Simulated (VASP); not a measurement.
# SiH24C40 in VASP: further runs

SiH24C40 is run at these levels: LDA; tasks: single point.

All numbers are computed with VASP 6.6.1; they aren't measurements. Logs are shortened: lines on timing, memory, paths and dates and some standing lists are left out, and cuts for length are marked.

### Step 1. The cell of the first run

The cell holds a slab with vacuum, 65 atoms: a = 5.049 Å, b = 10.097 Å, c = 18.196 Å, α = 90.00°, β = 90.00°, γ = 90.00°.

### Step 2. Single point, LDA

Input file INCAR:

```
SYSTEM = SiH24C40
PREC     = Accurate       ! precision mode
ENCUT    = 520            ! plane-wave cutoff, eV
EDIFF    = 1E-6           ! SCF threshold, eV
ISMEAR   = -1             ! smearing method
SIGMA    = 0.02           ! smearing width, eV
LREAL    = Auto         
LASPH    = .TRUE.         ! aspherical terms in the spheres
NELM     = 120            ! most SCF steps
ALGO     = Normal         ! electronic algorithm
ISIF     = 2              ! what is computed and relaxed
LWAVE    = .FALSE.        ! write WAVECAR
LCHARG   = .FALSE.        ! write CHGCAR
GGA      = CA             ! functional
NBANDS   = 132            ! bands
GGA_COMPAT= .FALSE.      
NELMDL   = -8
```

Input file KPOINTS:

```
Automatic mesh
0
G
  2 1 1
  0 0 0
```

Input file POSCAR:

```
SiH24C40
1.0
    5.0487420000      0.0000000000      0.0000000000
    0.0000000000     10.0974850000      0.0000000000
    0.0000000000      0.0000000000     18.1955610000
H C Si
24 40 1
Direct
    0.4277867635      0.0000000000      0.0549584594
    0.0722132365      0.0000000000      0.0549584594
    0.9277869616      0.0000000000      0.0549584594
    0.5722132365      0.0000000000      0.0549584594
    0.4277867635      0.2499999752      0.0549584594
    0.0722132365      0.2499999752      0.0549584594
    0.9277869616      0.2499999752      0.0549584594
    0.5722132365      0.2499999752      0.0549584594
    0.4277867635      0.4999999505      0.0549584594
    0.0722132365      0.4999999505      0.0549584594
    0.9277869616      0.4999999505      0.0549584594
    0.5722132365      0.4999999505      0.0549584594
    0.4277867635      0.7500000248      0.0549584594
    0.0722132365      0.7500000248      0.0549584594
    0.9277869616      0.7500000248      0.0549584594
    0.5722132365      0.7500000248      0.0549584594
    0.2491981171      0.2480098757      0.3363939699
    0.7506739303      0.2523342199      0.3352884256
    0.2494869019      0.5012656122      0.3358830761
    0.7494108433      0.5006408031      0.3354597311
    0.2486538231      0.7461559983      0.3363962232
    0.7499297845      0.7446671127      0.3357385353
    1.2510821508      1.0033420203      0.3372250518
    0.9432478427      0.8658728386      0.3738925115
    0.2500000990      0.0000000000      0.0898405935
    0.7500000990      0.0000000000      0.0898405935
    0.2500000990      0.2499999752      0.0898405935
    0.7500000990      0.2499999752      0.0898405935
    0.2500000990      0.4999999505      0.0898405935
    0.7500000990      0.4999999505      0.0898405935
    0.2500000990      0.7500000248      0.0898405935
    0.7500000990      0.7500000248      0.0898405935
    0.2500000990      0.1250000371      0.1388910185
    0.7500000990      0.1250000371      0.1388910185
    0.2500000990      0.3750000124      0.1388910185
    0.7500000990      0.3750000124      0.1388910185
    0.2500000990      0.6249999876      0.1388910185
    0.7500000990      0.6249999876      0.1388910185
    0.2500000990      0.8749999629      0.1388910185
    0.7500000990      0.8749999629      0.1388910185
   -0.0001986634      0.1251668113      0.1833801112
    0.5008120835      0.1245976597      0.1840069125
    0.0005320137      0.3750919165      0.1907459187
    0.4995396873      0.3749067218      0.1907657038
   -0.0000011884      0.6248103364      0.1833488399
    0.4994941314      0.6246115741      0.1832393077
   -0.0005244871      0.8749989725      0.1913100673
    0.5007304790      0.8745299448      0.1916465230
    0.0003179010      0.0092757751      0.2362131621
    0.5016962641      0.0080848845      0.2380530064
    0.0001299334      0.2420594831      0.2360062435
    0.5000966577      0.2417443552      0.2361575991
   -0.0001638032      0.5080059044      0.2359859089
    0.4993334973      0.5078178378      0.2359261141
   -0.0009950994      0.7406145194      0.2366335394
    0.4996733840      0.7401592575      0.2363838081
    0.2499905917      0.0460271048      0.2802325248
    0.7535595996      0.0459904620      0.2830574446
    0.2500880417      0.2063131562      0.2803145229
    0.7502542217      0.2078198680      0.2797221256
    0.2495589991      0.5438896913      0.2800025237
    0.7493032918      0.5433375737      0.2795782993
    0.2495090856      0.7042882460      0.2803474430
    0.7483388931      0.7025586074      0.2801400847
    0.8449152284      1.0076729007      0.3831724672
```

Potentials or basis: VASP PAW LDA potentials, release 64 (H, C, Si).

The run is started by

```bash
$ cat potpaw_LDA.64/H/POTCAR potpaw_LDA.64/C/POTCAR potpaw_LDA.64/Si/POTCAR > POTCAR
$ mpirun -np 1 vasp_std > vasp.out
```

OUTCAR:

```text
SYSTEM = SiH24C40
   PREC = Accurate
   ENCUT = 520
   EDIFF = 1E-6
   ISMEAR = -1
   LREAL = Auto
   LASPH = .TRUE.
   NELM = 120
   ISIF = 2
   GGA = CA
   NELMDL = -8

 ion  position               nearest neighbor table
   1  0.428  0.000  0.055-   4 0.73  25 1.10
   2  0.072  0.000  0.055-   3 0.73  25 1.10
   3  0.928  0.000  0.055-   2 0.73  26 1.10
   4  0.572  0.000  0.055-   1 0.73  26 1.10
   5  0.428  0.250  0.055-   8 0.73  27 1.10
   6  0.072  0.250  0.055-   7 0.73  27 1.10
[... 8 lines left out ...]
  15  0.928  0.750  0.055-  14 0.73  32 1.10
  16  0.572  0.750  0.055-  13 0.73  32 1.10
  17  0.249  0.248  0.336-  59 1.10
[... 45 lines left out ...]
  63  0.250  0.704  0.280-  21 1.10  56 1.54  55 1.54  61 1.62
  64  0.748  0.703  0.280-  22 1.10  56 1.53  55 1.54  62 1.61
  65  0.845  0.008  0.383-  24 1.52  58 1.92

  LATTYP: Found a simple orthorhombic cell.
 ALAT       =     5.0487420000
 B/A-ratio  =     2.0000001981
 C/A-ratio  =     3.6039791695

  Lattice vectors:

 A1 = (   5.0487420000,   0.0000000000,   0.0000000000)
 A2 = (   0.0000000000,  10.0974850000,   0.0000000000)
 A3 = (   0.0000000000,   0.0000000000,  18.1955610000)

Analysis of symmetry for initial positions (statically):
=====================================================================
 Subroutine PRICEL returns:
 Original cell was already a primitive cell.

 Routine SETGRP: Setting up the symmetry group for a
 simple orthorhombic supercell.

 Subroutine GETGRP returns: Found  1 space group operations
 (whereof  1 operations were pure point group operations)
 out of a pool of  8 trial point group operations.

The static configuration has the point symmetry C_1 .

Analysis of symmetry for dynamics (positions and initial velocities):
=====================================================================
 Subroutine PRICEL returns:
 Original cell was already a primitive cell.

 Routine SETGRP: Setting up the symmetry group for a
 simple orthorhombic supercell.

 Subroutine GETGRP returns: Found  1 space group operations
 (whereof  1 operations were pure point group operations)
 out of a pool of  8 trial point group operations.

The dynamic configuration has the point symmetry C_1 .

 Subroutine INISYM returns: Found  1 space group operations
 (whereof  1 operations are pure point group operations),
 and found     1 'primitive' translations

[... 206 lines left out ...]
   TEBEG  =    0.0;   TEEND  =   0.0 temperature during run
   PSTRESS=    0.0 pullay stress
   NELECT =     188.0000    total number of electrons
   NUPDOWN=      -1.0000    fix difference up-down
   EMIN   =  10.00;   EMAX   =-10.00  energy-range for DOS
   EFERMI =   0.00;   METHOD = LEGACY
   ISMEAR =    -1;   SIGMA  =   0.02  broadening in eV -4-tet -1-fermi 0-gaus
   EFERMI_NEDOS =   21; number of points for ismear=-14 and -15
   IALGO  =     38    algorithm
   IMIX   =      4    mixing-type and parameters
     AMIX     =   0.40;   BMIX     =  1.00
     AMIX_MAG =   1.60;   BMIX_MAG =  1.00
  volume/ion in A,a.u.               =      14.27        96.30
  Fermi-wavevector in a.u.,A,eV,Ry     =   0.961627  1.817212 12.581678  0.924727
  Thomas-Fermi vector in A             =   2.091016
   LORBIT       =      0    0 simple, 1 ext, 2 COOP (PROOUT), +10 PAW based schemes
   GGA     = CA    functional components
   LHFCALC =     F    Hartree Fock is set to
   AEXX    =    0.0000 exact exchange contribution
   IVDW    =     0    specifies the selected vdW correction
   LEPSILON=     F    determine dielectric tensor
   LRPA    =     F    only Hartree local field effects (RPA)
 non-spin polarized calculation
  energy-cutoff  :      520.00
  volume of cell :      927.60
 maximum number of plane-waves:     24997
 NGX is ok and might be reduce to    40

 number of electron     188.0000021 magnetization

 Free energy of the ion-electron system (eV)
  ---------------------------------------------------
  ext. energy  EPLUGINS =         0.00000000
  ---------------------------------------------------
  free energy    TOTEN  =      -464.71311809 eV

  energy without entropy =     -464.70667141  energy(sigma->0) =     -464.70989475

 E-fermi :   0.6107     XC(G=0):  -5.2232

 val. band max:        0.5416356248   @ k =   0.0000   0.0000   0.0000
 cond. band min:       0.6765980667   @ k =   0.5000   0.0000   0.0000
 fundamental gap:      0.1349624419
 Fermi energy:         0.6106545971

 k-point     1 :       0.0000    0.0000    0.0000
  band No.  band energies     occupation
      1     -20.5842      2.00000
      2     -20.0069      2.00000
      3     -18.7365      2.00000
      4     -18.3024      2.00000
      5     -17.5583      2.00000
      6     -16.3684      2.00000
[... 98 lines left out ...]
    105       4.5050      0.00000
    106       4.5452      0.00000

 k-point     2 :       0.5000    0.0000    0.0000
  band No.  band energies     occupation
      1     -19.4621      2.00000
      2     -19.4280      2.00000
      3     -18.8940      2.00000
      4     -18.8595      2.00000
      5     -17.6098      2.00000
      6     -17.5982      2.00000
[... 98 lines left out ...]
    105       4.6938      0.00000
    106       5.0122      0.00000
 [bands above 106 left out]

------------------------ aborting loop because EDIFF is reached ----------------------------------------

  FORCE on cell =-STRESS in cart. coord.  units (eV):
  Direction    XX          YY          ZZ          XY          YZ          ZX
  --------------------------------------------------------------------------------------
  -------------------------------------------------------------------------------------
  Total      127.4643435    -29.6760759    -10.9069963      0.5832112      0.7916444     -0.2819315
  in kB      220.1595105    -51.2572391    -18.8388289      1.0073366      1.3673474     -0.4869590
  external PRESSURE =      50.0211475 kB  Pullay stress =       0.0000000 kB

 VOLUME and BASIS-vectors are now :
 -----------------------------------------------------------------------------
  energy-cutoff  :      520.00
  volume of cell :      927.60
      direct lattice vectors                 reciprocal lattice vectors
     5.048742000  0.000000000  0.000000000     0.198069143  0.000000000  0.000000000
     0.000000000 10.097485000  0.000000000     0.000000000  0.099034562  0.000000000
     0.000000000  0.000000000 18.195561000     0.000000000  0.000000000  0.054958459

 POSITION                                       TOTAL-FORCE (eV/Angst)
 -----------------------------------------------------------------------------------
      2.15978      0.00000      1.00000        -9.013314     -0.042006      0.059005
      0.36459      0.00000      1.00000         9.015058     -0.044420      0.058555
      4.68416      0.00000      1.00000        -9.020488     -0.047724      0.061854
      2.88896      0.00000      1.00000         9.021771     -0.042112      0.056012
      2.15978      2.52437      1.00000        -9.027191      0.045299      0.058289
      0.36459      2.52437      1.00000         9.026340      0.024964      0.074297
[... 57 lines left out ...]
      3.77817      7.09407      5.09731         0.052459      0.030429     -0.134220
      4.26576      0.07748      6.97204        -0.185175      0.176770      0.147552
 -----------------------------------------------------------------------------------
    total drift:                                0.016475     -0.017919      0.015924

  FREE ENERGIE OF THE ION-ELECTRON SYSTEM (eV)
  ---------------------------------------------------
  free  energy   TOTEN  =      -464.7131180860 eV

  energy  without entropy=     -464.7066714090  energy(sigma->0) =     -464.70989475
```

Run time: 19 min. Hardware: 1 thread of Oxide Virtual Turin-like, shared host; peak memory 0.7 GiB.

What came out:

| Item | Value |
| --- | --- |
| Free energy | -464.7131 eV |
| Largest force | 9.030 eV/Å |
| Band gap on the k mesh | 0.14 eV (least direct gap 0.41 eV) |

Forces in eV/Å, atoms in the order of the input:
```
H   -9.013 -0.042  0.059
H    9.015 -0.044  0.059
H   -9.020 -0.048  0.062
H    9.022 -0.042  0.056
H   -9.027  0.045  0.058
H    9.026  0.025  0.074
H   -9.030  0.032  0.071
H    9.028  0.044  0.060
H   -9.027 -0.044  0.061
H    9.028 -0.049  0.063
H   -9.026 -0.050  0.063
H    9.024 -0.046  0.062
H   -9.017  0.051  0.063
H    9.019  0.056  0.069
H   -9.027  0.050  0.062
H    9.027  0.048  0.061
H    0.014  0.031  0.047
H   -0.002  0.033  0.050
H    0.003 -0.020  0.044
H   -0.001 -0.021  0.045
H    0.012  0.018  0.036
H   -0.047 -0.038  0.123
H   -0.013 -0.018  0.051
H    0.098 -0.013  0.007
C    0.012 -0.142  1.471
C   -0.028 -0.156  1.452
C    0.062  0.135  1.420
C   -0.051  0.161  1.407
C   -0.007 -0.143  1.351
C    0.001 -0.145  1.369
C    0.011  0.157  1.452
C   -0.009  0.134  1.419
C    0.112 -0.120 -3.246
C   -0.024 -0.102 -3.242
C   -0.002 -0.011  0.001
C    0.006 -0.011  0.055
C   -0.055 -0.024 -3.456
C   -0.023 -0.033 -3.418
C    0.027  0.070  0.344
C   -0.002  0.021  0.313
C    0.052  0.021 -0.029
C   -0.053  0.006 -0.010
C   -0.042 -0.002  0.000
C    0.015 -0.004  0.000
C   -0.017  0.020 -0.003
C    0.026 -0.008  0.006
C   -0.004 -0.051  0.012
C   -0.025 -0.028  0.016
C   -0.054 -0.012 -0.022
C    0.125  0.013 -0.043
C    0.047  0.042 -0.008
C   -0.036  0.055  0.004
C    0.011 -0.017 -0.005
C   -0.008 -0.025  0.012
C    0.042  0.078 -0.016
C   -0.055  0.091  0.027
C   -0.033  0.063 -0.017
C    0.008 -0.098 -0.149
C    0.002 -0.016 -0.065
C    0.025 -0.015  0.017
C   -0.001 -0.003  0.034
C    0.006 -0.025  0.126
C    0.008 -0.046  0.002
C    0.052  0.030 -0.134
Si  -0.185  0.177  0.148
```

Caveat: the k points lie up to 0.62 Å⁻¹ apart; there is no dipole correction, which matters where the two faces differ.

### Step 3. Single point, LDA

Input file INCAR:

```
ALGO = Normal
EDIFF = 1E-6
ENCUT = 520
GGA_COMPAT = False
ISIF = 2
ISMEAR = -1
LASPH = True
LCHARG = False
LREAL = Auto
LWAVE = False
NBANDS = 132
NELM = 120
NELMDL = -8
PREC = Accurate
SIGMA = 0.02
```

Input file KPOINTS:

```
k-points
0
Gamma
  2 1 1
```

Input file POSCAR:

```
SiH24C40
1.0
    5.0487420000      0.0000000000      0.0000000000
    0.0000000000     10.0974850000      0.0000000000
    0.0000000000      0.0000000000     18.1955610000
H C Si
24 40 1
Direct
    0.4277869616      0.0000000000      0.0549584594
    0.0722132365      0.0000000000      0.0549584594
    0.9277869616      0.0000000000      0.0549584594
    0.5722132365      0.0000000000      0.0549584594
    0.4277869616      0.2499999752      0.0549584594
    0.0722132365      0.2499999752      0.0549584594
    0.9277869616      0.2499999752      0.0549584594
    0.5722132365      0.2499999752      0.0549584594
    0.4277869616      0.4999999505      0.0549584594
    0.0722132365      0.4999999505      0.0549584594
    0.9277869616      0.4999999505      0.0549584594
    0.5722132365      0.4999999505      0.0549584594
    0.4277869616      0.7500000248      0.0549584594
    0.0722132365      0.7500000248      0.0549584594
    0.9277869616      0.7500000248      0.0549584594
    0.5722132365      0.7500000248      0.0549584594
    0.2507194862      0.2485869501      0.3357460097
    0.7525787612      0.2507340194      0.3360286061
    0.2495168103      0.5005680127      0.3357062198
    0.7497144833      0.4998786331      0.3354518171
    0.2474854132      0.7453833306      0.3364584362
    0.7509367680      0.7430373999      0.3363757787
    1.2447512668      1.0028780434      0.3364439821
    0.7988261234      1.0452517632      0.4303638124
    0.2500000990      0.0000000000      0.0898405935
    0.7500000990      0.0000000000      0.0898405935
    0.2500000990      0.2499999752      0.0898405935
    0.7500000990      0.2499999752      0.0898405935
    0.2500000990      0.4999999505      0.0898405935
    0.7500000990      0.4999999505      0.0898405935
    0.2500000990      0.7500000248      0.0898405935
    0.7500000990      0.7500000248      0.0898405935
    0.2500000990      0.1250000371      0.1388910185
    0.7500000990      0.1250000371      0.1388910185
    0.2500000990      0.3750000124      0.1388910185
    0.7500000990      0.3750000124      0.1388910185
    0.2500000990      0.6249999876      0.1388910185
    0.7500000990      0.6249999876      0.1388910185
    0.2500000990      0.8749999629      0.1388910185
    0.7500000990      0.8749999629      0.1388910185
    0.0004082205      0.1255457176      0.1829147780
    0.5023182012      0.1245230867      0.1840128480
    0.0003527611      0.3749222702      0.1906799686
    0.5007415709      0.3746074394      0.1907987888
   -0.0000512999      0.6247085289      0.1833374635
    0.4998015347      0.6243991449      0.1832562898
    0.0007467207      0.8747616857      0.1907333333
    0.5008503108      0.8742704743      0.1914404838
    0.0022179783      0.0095862485      0.2347110375
    0.5040215959      0.0078546291      0.2378196528
    0.0010442205      0.2418386361      0.2360008576
    0.5023092881      0.2413936738      0.2363795214
    0.0000655609      0.5078562632      0.2359009981
    0.4996759589      0.5076273943      0.2359036361
   -0.0002418424      0.7406264035      0.2365801747
    0.4996426833      0.7400646795      0.2364243675
    0.2516844790      0.0473952672      0.2788807666
    0.7573686673      0.0426299222      0.2827169770
    0.2516256525      0.2064821092      0.2797191579
    0.7531476158      0.2059336558      0.2807193469
    0.2498069816      0.5434427484      0.2798692494
    0.7496512993      0.5427660452      0.2796257285
    0.2499095814      0.7036767076      0.2804055341
    0.7488027711      0.7024234252      0.2797721928
    0.8742934379      0.9496182465      0.3704394165
```

Potentials or basis: VASP PAW LDA potentials, release 64 (H, C, Si).

The run is started by

```bash
$ cat potpaw_LDA.64/H/POTCAR potpaw_LDA.64/C/POTCAR potpaw_LDA.64/Si/POTCAR > POTCAR
$ mpirun -np 1 vasp_std > vasp.out
```

Run time: 17 min. Hardware: 1 thread of Oxide Virtual Turin-like, shared host; peak memory 0.7 GiB.

Results (log left out):

```
Free energy            : -464.5095 eV
Largest force          : 9.054 eV/Å
Band gap on the k mesh : 0.25 eV (least direct gap 0.57 eV)
```

Forces on the atoms (eV/Å):
```
H   -9.042 -0.041  0.079
H    9.039 -0.044  0.078
H   -9.042 -0.049  0.081
H    9.044 -0.043  0.077
H   -9.045  0.051  0.067
H    9.047  0.018  0.094
H   -9.053  0.029  0.088
H    9.041  0.048  0.072
H   -9.044 -0.044  0.078
H    9.044 -0.054  0.080
H   -9.047 -0.050  0.078
H    9.044 -0.045  0.079
H   -9.043  0.043  0.075
H    9.040  0.053  0.084
H   -9.043  0.050  0.080
H    9.043  0.046  0.078
H    0.010 -0.013  0.038
H    0.020 -0.034  0.092
H    0.004 -0.009  0.047
H    0.004  0.003  0.058
H    0.009  0.032  0.047
H   -0.019 -0.055 -0.007
H    0.097  0.050 -0.062
H   -0.188  0.715  0.269
C    0.032 -0.130  1.404
C   -0.036 -0.155  1.393
C    0.106  0.137  1.358
C   -0.073  0.167  1.340
C    0.003 -0.146  1.333
C    0.006 -0.139  1.326
C    0.040  0.135  1.374
C   -0.018  0.133  1.370
C    0.332 -0.031 -3.352
C    0.080 -0.038 -3.425
C    0.049 -0.094  0.063
C    0.054 -0.039  0.050
C   -0.028 -0.035 -3.453
C   -0.007 -0.042 -3.435
C    0.117 -0.052  0.206
C    0.043 -0.050  0.218
C   -0.045  0.034  0.006
C   -0.129  0.047 -0.013
C   -0.009  0.038  0.015
C   -0.047  0.042  0.011
C    0.006  0.017 -0.024
C   -0.024  0.025 -0.014
C   -0.028  0.036  0.029
C   -0.049  0.033  0.044
C    0.018 -0.112  0.026
C    0.080 -0.213 -0.045
C   -0.013  0.012  0.020
C    0.063 -0.012  0.027
C   -0.010 -0.068  0.002
C    0.019 -0.084  0.004
C    0.022  0.060  0.001
C   -0.006  0.038 -0.006
C   -0.099 -0.106  0.263
C   -0.044  0.140  0.039
C   -0.028  0.014  0.069
C   -0.063 -0.022 -0.006
C   -0.001  0.023  0.042
C    0.000  0.054  0.000
C    0.011 -0.017  0.023
C   -0.031 -0.148  0.028
Si  -0.212 -0.114 -0.060
```

Levels at points of the mesh, in eV from the valence-band top:
```
           k point  band 90  band 91  band 92  band 93  band 94  band 95  band 96  band 97  band 98  band 99
(0.00, 0.00, 0.00)    -1.06    -0.45    -0.22    -0.04     0.00     0.57     2.19     2.65     3.02     3.08
(0.50, 0.00, 0.00)    -2.33    -2.27    -2.15    -2.10    -1.15     0.25     3.33     3.38     3.43     3.59
```

Caveat: the k points lie up to 0.62 Å⁻¹ apart; there is no dipole correction, which matters where the two faces differ.

(Part 1 of 2 ends here.)
